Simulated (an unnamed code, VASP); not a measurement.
# Two plane-wave programs on CsBr

The input INCAR:

```
PREC     = Accurate       # precision mode
ENCUT    = 500            # plane-wave cutoff, eV
EDIFF    = 1E-6           # SCF threshold, eV
ISMEAR   = -1             # smearing method
SIGMA    = 0.1            # smearing width, eV
LREAL    = F              # projectors in reciprocal space
LASPH    = T              # aspherical terms in the spheres
NELM     = 120            # most SCF steps
ALGO     = Normal         # electronic algorithm
ISIF     = 2              # what is computed and relaxed
LWAVE    = F              # write WAVECAR
LCHARG   = F              # write CHGCAR
GGA      = PE             # functional
NBANDS   = 15             # bands
GGA_COMPAT= F
```

KPOINTS

```
Automatic mesh
0
Gamma
  4 4 4
```

Contents of POSCAR:

```
CsBr
1.0
    0.0000000000      3.6395080000      3.6395080000
    3.6395080000      0.0000000000      3.6395080000
    3.6395080000      3.6395080000      0.0000000000
Cs Br
1 1
Direct
    0.0000000000      0.0000000000      0.0000000000
    0.5000000000      0.5000000000      0.5000000000
```

Input for the unnamed code:

```yaml
crystal:
  lattice:
    - [0.0, 3.639508, 3.639508]
    - [3.639508, 0.0, 3.639508]
    - [3.639508, 3.639508, 0.0]
  atoms:
    - { symbol: Cs, position: [0.0, 0.0, 0.0] }
    - { symbol: Br, position: [0.5, 0.5, 0.5] }
  symmetry: { tolerance: 0.0003 }
kpoints:
  mp_grid: { grid: [4, 4, 4], shift: [0, 0, 0] }
magnetization:
  spin_polarized: false
scf:
  occupations: { method: fermi_dirac }
hamiltonian:
  pseudopotentials: { kind: paw }
  xc: pbe
basis:
  ecutwfc: 420
output:
  forces: true
  stress: true
  eigenvalues: true
  write_density: true
  write_potential: true
  elf: true
  volumetric_format: npy
```

Alike in both runs: task single point; functional PBE; k mesh 4 × 4 × 4; no spin polarisation.

```csv
,VASP,unnamed code
version,VASP 6.6.1,unnamed code
potentials or method,"VASP PAW PBE potentials, release 64 (Cs_sv, Br), cutoff 500 eV",PAW plane waves
occupations,"fermi-dirac, width 0.1 eV",fermi-dirac
valence electrons in the cell,16,16
```

The unnamed code gave:

- gap on the k mesh at the Fermi level (eV): 4.39
- pressure (GPa): 0.5

Which values does VASP return?

gap on the k mesh at the Fermi level (eV): 4.37; pressure (GPa): 0.6.

Spin-orbit coupling is off throughout.
